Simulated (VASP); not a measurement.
A run of VASP 6.6.1 is set up as follows.

Contents of INCAR:

```
ALGO     = Normal         # electronic algorithm
EDIFF    = 1E-6           # SCF threshold, eV
EDIFFG   = -0.01          # ionic threshold
ENCUT    = 520            # plane-wave cutoff, eV
GGA      = PS             # functional
IBRION   = 2              # ionic algorithm
ISIF     = 2              # what is computed and relaxed
ISMEAR   = 0              # smearing method
LASPH    = True           # aspherical terms in the spheres
LCHARG   = False          # write CHGCAR
LREAL    = False          # projectors in reciprocal space
LWAVE    = False          # write WAVECAR
NELM     = 60             # most SCF steps
NSW      = 60             # ionic steps
PREC     = Accurate       # precision mode
SIGMA    = 0.1            # smearing width, eV
```

File KPOINTS:

```
k-points
0
Gamma
  12 12 6
```

Contents of POSCAR:

```
V2N3
1.0
    2.8180178473      0.0000000000      0.0000000000
   -1.4090089237      2.4404750441      0.0000000000
    0.0000000000      0.0000000000      6.2570650000
V N
2 3
Direct
    0.6666666700      0.3333333300      0.3016290000
    0.3333333300      0.6666666700      0.6983710000
    0.0000000000      0.0000000000      0.5000000000
    0.0000000000      0.0000000000      0.1069410000
    0.0000000000      0.0000000000      0.8930590000
```

Potentials or basis: VASP PAW PBE potentials, release 64 (V_sv, N).

Launch:

```bash
$ cat potpaw_PBE.64/V_sv/POTCAR potpaw_PBE.64/N/POTCAR > POTCAR
$ mpirun -np 1 vasp_std > vasp.out
```

Q: What does it give for the band gap on the k mesh?

A: Zero (an odd number of electrons rules out a gap without spin polarisation).

Q: Estimate the energy gained by relaxing.

A: 0.1 meV/atom.

Final structure:
```
V N
1.0
     2.81802    0.00000    0.00000
    -1.40901    2.44048    0.00000
     0.00000    0.00000    6.25706
V N
2 3
Direct
  0.66667 0.33333 0.30188
  0.33333 0.66667 0.69812
  0.00000 0.00000 0.50000
  0.00000 0.00000 0.10725
  0.00000 0.00000 0.89275
```

Caveat: an odd number of electrons without spin polarisation forces a metal; a magnetic or distorted state may lie lower; the run has no spin polarisation. With open d or f shells a metallic result of PBEsol can be an artefact of self-interaction; +U or a hybrid may open a gap.

Cost: the PBEsol relaxation behind this (5 atoms in its input) took 2.9 min of wall time on one MPI rank of Intel Xeon (Emerald Rapids). The host was shared, so the time is rough.
